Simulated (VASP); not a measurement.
# GaAs (R3m) in VASP: single point with HSE06

Aim: the single point of GaAs with HSE06.

Program: VASP 6.6.1. These are calculated values, not measurements. Logs are shortened: lines on timing, memory, paths and dates and some standing lists are left out, and cuts for length are marked.

## 1. The cell of the first run

Symmetry: R3m, No. 160, trigonal system. The conventional cell has a = 4.167 Å, b = 4.167 Å, c = 9.661 Å, α = 90.00°, β = 90.00°, γ = 120.00°. Ga (site symmetry 3m) has 4 As at 2.46 to 2.52 Å within 3.2 Å. Within 3.2 Å of As (site symmetry 3m) lie 4 Ga at 2.46 to 2.52 Å.

## 2. Single point, HSE06 (epitaxial 111 strain +4.0%)

File POSCAR:

```
GaAs
1.0
   -0.1050533147      2.8413551846      2.8413551846
    2.8413551846     -0.1050533147      2.8413551846
    2.8413551846      2.8413551846     -0.1050533147
Ga As
1 1
Direct
   -0.0021806234     -0.0021806234     -0.0021806234
    0.2521806234      0.2521806234      0.2521806234
```

File INCAR.step1:

```
  PREC = Accurate
  ENCUT = 520
  EDIFF = 1E-5
  ISMEAR = -1
  SIGMA = 0.02
  LREAL = F
  LASPH = T
  NELM = 80
  ALGO = Normal
  ISIF = 2
  LWAVE = T
  NBANDS = 16
  GGA = PE
  KPAR = 4
```

File INCAR.step2:

```
  PREC = Accurate
  ENCUT = 520
  EDIFF = 1E-6
  ISMEAR = -1
  SIGMA = 0.02
  LREAL = F
  LASPH = T
  NELM = 80
  ALGO = Normal
  ISIF = 2
  LWAVE = F
  LCHARG = T
  GGA = PE
  LHFCALC = T
  HFSCREEN = 0.2079
  PRECFOCK = Normal
  LVHAR = T
  NBANDS = 16
  ISTART = 1
  KPAR = 4
```

File KPOINTS:

```
regular mesh
0
Gamma
  6 6 6
```

Potentials or basis: VASP PAW PBE potentials, release 64 (Ga_d, As).

Started as:

```
> cat potpaw_PBE.64/Ga_d/POTCAR potpaw_PBE.64/As/POTCAR > POTCAR
> cp INCAR.step1 INCAR
> mpirun -np 4 vasp_std > vasp.out
> cp INCAR.step2 INCAR
> mpirun -np 4 vasp_std > vasp.out
```

OUTCAR:

```text
PREC = Accurate
   ENCUT = 520
   EDIFF = 1E-6
   ISMEAR = -1
   LREAL = F
   LASPH = T
   NELM = 80
   ISIF = 2
   GGA = PE
   LHFCALC = T
   HFSCREEN = 0.2079
   PRECFOCK = Normal
   ISTART = 1

 ion  position               nearest neighbor table
   1  0.998  0.998  0.998-   2 2.46   2 2.52   2 2.52   2 2.52
   2  0.252  0.252  0.252-   1 2.46   1 2.52   1 2.52   1 2.52

  LATTYP: Found a trigonal (rhomboedric) cell.
 ALAT       =     4.0196560511
 COS(alpha) =     0.4627107761

  Lattice vectors:

 A1 = (  -0.1050533147,   2.8413551846,   2.8413551846)
 A2 = (   2.8413551846,  -0.1050533147,   2.8413551846)
 A3 = (   2.8413551846,   2.8413551846,  -0.1050533147)

Analysis of symmetry for initial positions (statically):
=====================================================================
 Subroutine PRICEL returns:
 Original cell was already a primitive cell.

 Routine SETGRP: Setting up the symmetry group for a
 trigonal (rhombohedral) supercell.

 Subroutine GETGRP returns: Found  6 space group operations
 (whereof  6 operations were pure point group operations)
 out of a pool of 12 trial point group operations.

The static configuration has the point symmetry C_3v.

Analysis of symmetry for dynamics (positions and initial velocities):
=====================================================================
 Subroutine PRICEL returns:
 Original cell was already a primitive cell.

 Routine SETGRP: Setting up the symmetry group for a
 trigonal (rhombohedral) supercell.

 Subroutine GETGRP returns: Found  6 space group operations
 (whereof  6 operations were pure point group operations)
 out of a pool of 12 trial point group operations.

The dynamic configuration has the point symmetry C_3v.

 Subroutine INISYM returns: Found  6 space group operations
 (whereof  6 operations are pure point group operations),
 and found     1 'primitive' translations

----------------------------------------------------------------------------------------

                                     Primitive cell

  volume of cell :      48.4214

  direct lattice vectors                    reciprocal lattice vectors
    -0.105053315  2.841355185  2.841355185    -0.166501918  0.172894333  0.172894333
     2.841355185 -0.105053315  2.841355185     0.172894333 -0.166501918  0.172894333
     2.841355185  2.841355185 -0.105053315     0.172894333  0.172894333 -0.166501918

  length of vectors
     4.019656051  4.019656051  4.019656051     0.295817156  0.295817156  0.295817156

  position of ions in fractional coordinates (direct lattice)
     0.997819377  0.997819377  0.997819377
     0.252180623  0.252180623  0.252180623

  ion indices of the primitive-cell ions
   primitive index   ion index
                 1           1
                 2           2

----------------------------------------------------------------------------------------

 KPOINTS: regular mesh

Automatic generation of k-mesh.
 Grid dimensions read from file:
 generate k-points for:    6    6    6

 Generating k-lattice:

  Cartesian coordinates                     Fractional coordinates (reciprocal lattice)
    -0.027750320  0.028815722  0.028815722     0.166666667  0.000000000  0.000000000
     0.028815722 -0.027750320  0.028815722     0.000000000  0.166666667  0.000000000
     0.028815722  0.028815722 -0.027750320     0.000000000  0.000000000  0.166666667

  Length of vectors
     0.049302859  0.049302859  0.049302859

  Shift w.r.t. Gamma in fractional coordinates (k-lattice)
     0.000000000  0.000000000  0.000000000

 Subroutine IBZKPT returns following result:
 ===========================================

 Found     32 irreducible k-points:

 Following reciprocal coordinates:
            Coordinates               Weight
  0.000000  0.000000  0.000000      1.000000
  0.166667  0.000000 -0.000000      6.000000
  0.333333  0.000000  0.000000      6.000000
  0.500000  0.000000  0.000000      3.000000
  0.166667  0.166667  0.000000      6.000000
  0.333333  0.166667  0.000000     12.000000
[... 16 lines left out ...]
  0.500000  0.500000  0.166667      6.000000
 -0.333333  0.500000  0.166667     12.000000
 [... further k-points ...]
   k-points           NKPTS =     32   k-points in BZ     NKDIM =    216   number of bands    NBANDS=     16
   number of dos      NEDOS =    301   number of ions     NIONS =      2
   total plane-waves  NPLWV =  27000
   dimension x,y,z NGX =    30 NGY =   30 NGZ =   30
   dimension x,y,z NGXF=    60 NGYF=   60 NGZF=   60
   ions per type =               1   1
   NGX,Y,Z   is equivalent  to a cutoff of  12.41, 12.41, 12.41 a.u.
   NGXF,Y,Z  is equivalent  to a cutoff of  24.81, 24.81, 24.81 a.u.
 SYSTEM =  unknown system
   PREC   = accura    normal or accurate (medium, high low for compatibility)
   ISTART =      1    job   : 0-new  1-cont  2-samecut
   ICHARG =      0    charge: 1-file 2-atom 10-const
   ISPIN  =      1    spin polarized calculation?
   LNONCOLLINEAR =      F non collinear calculations
   LSORBIT =      F    spin-orbit coupling
   LASPH  =      T    aspherical Exc in radial PAW
   ENCUT  =  520.0 eV  38.22 Ry    6.18 a.u.   7.47  7.47  7.47*2*pi/ulx,y,z
   NELM   =     80;   NELMIN=  2; NELMDL=  0     # of ELM steps
   EDIFF  = 0.1E-05   stopping-criterion for ELM
   LREAL  =      F    real-space projection
   EDIFFG = 0.1E-04   stopping-criterion for IOM
   NSW    =      0    number of steps for IOM
   IBRION =     -1    ionic relax: 0-MD 1-quasi-New 2-CG
   NFREE  =      0    steps in history (QN), initial steepest desc. (CG)
   ISIF   =      2    stress and relaxation
   ISYM   =      3    0-nonsym 1-usesym 2-fastsym
   POTIM  = 0.5000    time-step for ionic-motion
   TEBEG  =    0.0;   TEEND  =   0.0 temperature during run
   PSTRESS=    0.0 pullay stress
   NELECT =      18.0000    total number of electrons
   NUPDOWN=      -1.0000    fix difference up-down
   EMIN   =  10.00;   EMAX   =-10.00  energy-range for DOS
   EFERMI =   0.00;   METHOD = LEGACY
   ISMEAR =    -1;   SIGMA  =   0.02  broadening in eV -4-tet -1-fermi 0-gaus
   EFERMI_NEDOS =   21; number of points for ismear=-14 and -15
   IALGO  =     38    algorithm
   IMIX   =      1    mixing-type and parameters
     AMIX     =   0.40;   BMIX     =  1.00
     AMIX_MAG =   1.60;   BMIX_MAG =  1.00
  volume/ion in A,a.u.               =      24.21       163.38
  Fermi-wavevector in a.u.,A,eV,Ry     =   1.177117  2.224429 18.852304  1.385605
  Thomas-Fermi vector in A             =   2.313469
   LORBIT       =      0    0 simple, 1 ext, 2 COOP (PROOUT), +10 PAW based schemes
   GGA     = PE    functional components
   LHFCALC =     T    Hartree Fock is set to
   PRECFOCK=normal    Normal, Fast or Accurate (Low or Medium for compatibility)
   ENCUT4O =  -1.0   cutoff for four orbital integrals eV
   NKREDX  =     1    reduce k-point grid by
   NKREDY  =     1    reduce k-point grid by
   NKREDZ  =     1    reduce k-point grid by
   AEXX    =    0.2500 exact exchange contribution
   HFSCREEN=    0.2079 screening length (either q_TF or 0.3 A-1)
   HFSCREENC=   0.2079 screening length for correlation (either q_TF or 0.3 A-1)
   ENCUTFOCK=  -1.0 apply spherical cutoff to Coloumb kernel
   IVDW    =     0    specifies the selected vdW correction
   LEPSILON=     F    determine dielectric tensor
   LRPA    =     F    only Hartree local field effects (RPA)
 non-spin polarized calculation
  energy-cutoff  :      520.00
  volume of cell :       48.42
 maximum number of plane-waves:      1326
 NGX is ok and might be reduce to    30
  NGX = 24; NGY = 24; NGZ = 24

 number of electron      18.0000004 magnetization

 Free energy of the ion-electron system (eV)
  ---------------------------------------------------
  ext. energy  EPLUGINS =         0.00000000
  ---------------------------------------------------
  free energy    TOTEN  =        -9.78433194 eV

  energy without entropy =       -9.78433194  energy(sigma->0) =       -9.78433194

 E-fermi :   3.3726     XC(G=0):  -7.7280

 val. band max:        3.0564565792   @ k =   0.0000   0.0000   0.0000
 cond. band min:       3.6881226950   @ k =   0.0000   0.0000   0.0000
 fundamental gap:      0.6316661158
 Fermi energy:         3.3726071692

 k-point     1 :       0.0000    0.0000    0.0000
  band No.  band energies     occupation
      1     -14.4061      2.00000
      2     -14.4034      2.00000
      3     -14.4034      2.00000
      4     -14.3386      2.00000
      5     -14.3386      2.00000
      6     -10.5622      2.00000
[... 8 lines left out ...]
     15      13.8103      0.00000
     16      13.8103      0.00000

 k-point     2 :       0.1667    0.0000   -0.0000
  band No.  band energies     occupation
      1     -14.4139      2.00000
      2     -14.4009      2.00000
      3     -14.3995      2.00000
      4     -14.3393      2.00000
      5     -14.3383      2.00000
      6     -10.2593      2.00000
[... 8 lines left out ...]
     15      12.6240      0.00000
     16      13.0674      0.00000

 k-point     3 :       0.3333    0.0000    0.0000
  band No.  band energies     occupation
      1     -14.4321      2.00000
      2     -14.3940      2.00000
      3     -14.3924      2.00000
      4     -14.3398      2.00000
      5     -14.3364      2.00000
      6      -9.4817      2.00000
[... 8 lines left out ...]
     15      12.9770      0.00000
     16      13.8800      0.00000

 k-point     4 :       0.5000    0.0000    0.0000
  band No.  band energies     occupation
      1     -14.4410      2.00000
      2     -14.3912      2.00000
      3     -14.3894      2.00000
      4     -14.3395      2.00000
      5     -14.3348      2.00000
      6      -8.9227      2.00000
[... 8 lines left out ...]
     15      14.9295      0.00000
     16      15.2631      0.00000

 k-point     5 :       0.1667    0.1667    0.0000
  band No.  band energies     occupation
      1     -14.4226      2.00000
      2     -14.3968      2.00000
      3     -14.3947      2.00000
      4     -14.3420      2.00000
      5     -14.3364      2.00000
      6     -10.1427      2.00000
[... 8 lines left out ...]
     15      13.3392      0.00000
     16      14.2534      0.00000

 k-point     6 :       0.3333    0.1667    0.0000
  band No.  band energies     occupation
      1     -14.4382      2.00000
      2     -14.3894      2.00000
      3     -14.3878      2.00000
      4     -14.3443      2.00000
      5     -14.3345      2.00000
      6      -9.4960      2.00000
[... 8 lines left out ...]
     15      14.3746      0.00000
     16      14.7906      0.00000
[... 267 lines left out ...]
 k-point    21 :      -0.3333    0.3333    0.1667
  band No.  band energies     occupation
      1     -14.4539      2.00000
      2     -14.3850      2.00000
      3     -14.3757      2.00000
      4     -14.3442      2.00000
      5     -14.3363      2.00000
      6      -8.3397      2.00000
[... 8 lines left out ...]
     15      15.3395      0.00000
     16      15.8339      0.00000

 k-point    22 :      -0.1667    0.3333    0.1667
  band No.  band energies     occupation
      1     -14.4483      2.00000
      2     -14.3862      2.00000
      3     -14.3793      2.00000
      4     -14.3454      2.00000
      5     -14.3351      2.00000
      6      -8.8474      2.00000
[... 8 lines left out ...]
     15      14.5271      0.00000
     16      16.3927      0.00000

 k-point    23 :       0.5000    0.5000    0.1667
  band No.  band energies     occupation
      1     -14.4632      2.00000
      2     -14.3784      2.00000
      3     -14.3725      2.00000
      4     -14.3498      2.00000
      5     -14.3311      2.00000
      6      -8.2977      2.00000
[... 8 lines left out ...]
     15      16.3165      0.00000
     16      16.6898      0.00000

 k-point    24 :      -0.3333    0.5000    0.1667
  band No.  band energies     occupation
      1     -14.4617      2.00000
      2     -14.3798      2.00000
      3     -14.3708      2.00000
      4     -14.3489      2.00000
      5     -14.3332      2.00000
      6      -8.0932      2.00000
[... 8 lines left out ...]
     15      15.6743      0.00000
     16      16.9527      0.00000

 [... further k-points ...]

------------------------ aborting loop because EDIFF is reached ----------------------------------------

  FORCE on cell =-STRESS in cart. coord.  units (eV):
  Direction    XX          YY          ZZ          XY          YZ          ZX
  --------------------------------------------------------------------------------------
  -------------------------------------------------------------------------------------
  Total       -1.0499475     -1.0499475     -1.0499475      0.5836836      0.5836836      0.5836836
  in kB      -34.7408514    -34.7408514    -34.7408514     19.3130273     19.3130273     19.3130273
  external PRESSURE =     -34.7408514 kB  Pullay stress =       0.0000000 kB

 VOLUME and BASIS-vectors are now :
 -----------------------------------------------------------------------------
  energy-cutoff  :      520.00
  volume of cell :       48.42
      direct lattice vectors                 reciprocal lattice vectors
    -0.105053315  2.841355185  2.841355185    -0.166501918  0.172894333  0.172894333
     2.841355185 -0.105053315  2.841355185     0.172894333 -0.166501918  0.172894333
     2.841355185  2.841355185 -0.105053315     0.172894333  0.172894333 -0.166501918

 POSITION                                       TOTAL-FORCE (eV/Angst)
 -----------------------------------------------------------------------------------
      5.56549      5.56549      5.56549        -0.003644     -0.003644     -0.003644
      1.40658      1.40658      1.40658         0.003644      0.003644      0.003644
 -----------------------------------------------------------------------------------
    total drift:                                0.000390      0.000392      0.000422

  FREE ENERGIE OF THE ION-ELECTRON SYSTEM (eV)
  ---------------------------------------------------
  free  energy   TOTEN  =        -9.7843319379 eV

  energy  without entropy=       -9.7843319370  energy(sigma->0) =       -9.78433194
```

It took 43 min on 4 MPI ranks of Oxide Virtual Turin-like, shared host; peak memory 0.28 GiB.

Results:

| Property | Result |
| --- | --- |
| Free energy | -9.7843 eV |
| Pressure | -3.5 GPa |
| Largest force | 0.006 eV/Å |
| Band gap on the k mesh | 0.63 eV |

Forces in eV/Å, atoms in the order of the input:
```
Ga  -0.004 -0.004 -0.004
As   0.004  0.004  0.004
```

Stress tensor (GPa, compression positive):
```
-3.47  1.93  1.93
 1.93 -3.47  1.93
 1.93  1.93 -3.47
```

Levels at points of the mesh, in eV from the valence-band top:
```tsv
k point	band 7	band 8	band 9	band 10	band 11	band 12
(0.00, 0.00, 0.00)	-0.26	-0.26	0.00	0.63	4.15	4.15
(0.50, 0.00, 0.00)	-7.00	-1.26	-1.12	1.53	5.21	5.50
(0.50, 0.50, 0.00)	-7.20	-3.00	-2.60	1.82	2.40	10.35
(0.50, 0.50, 0.50)	-6.91	-1.52	-1.52	0.88	5.01	5.01
```

Caveat: the cell differs from its parent crystal (epitaxial 111 strain +4.0%); the cell stands under tension; the PAW data sets were made with another functional, which shifts forces and pressure a little. A k mesh can miss the band edges.
